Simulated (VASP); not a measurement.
## AlN: single point with PBE+D3(BJ)

The system is AlN, a slab with vacuum.

```xyz
4
Lattice="3.1211 0.0000 0.0000 -1.5605 2.7029 0.0000 0.0000 0.0000 17.5000" Properties=species:S:1:pos:R:3 pbc="T T T"
Al    0.0000    1.8020    4.5000
Al    1.5605    1.8020    9.2000
N     1.5605    0.9010    4.5000
N     3.1211    0.9010    9.2000
```

This cell differs from its parent crystal: layers slid over each other.

* Program: VASP 6.6.1
* Task: single point
* Functional: PBE
* Dispersion: D3(BJ)
* Potentials or basis: VASP PAW PBE potentials, release 64 (Al, N)
* Cutoff: 520 eV
* k mesh: 9 × 9 × 1
* Occupations: gaussian, width 0.05 eV
* Spin: no spin polarisation

* Largest force: 0.063 eV/Å
* Band gap on the k mesh: 2.55 eV (least direct gap 3.28 eV)
* Dispersion energy per atom: -0.111 eV

Forces on the atoms (eV/Å):
```
Al   0.000 -0.004  0.063
Al   0.000 -0.004 -0.063
N    0.000  0.004  0.006
N    0.000  0.004 -0.006
```

Levels at points of the mesh, in eV from the valence-band top:
| k point | band 4 | band 5 | band 6 | band 7 | band 8 | band 9 | band 10 | band 11 | band 12 | band 13 |
| --- | --- | --- | --- | --- | --- | --- | --- | --- | --- | --- |
| (0.00, 0.00, 0.00) | -2.11 | -0.73 | -0.72 | -0.72 | -0.72 | 2.55 | 3.52 | 4.91 | 5.83 | 6.22 |

Wall time 86 s on 1 thread of Intel(R) Xeon(R) Platinum 8488C (Sapphire Rapids) (shared host), peak memory 0.28 GiB.

Caveat: the cell differs from its parent crystal (layers slid over each other).
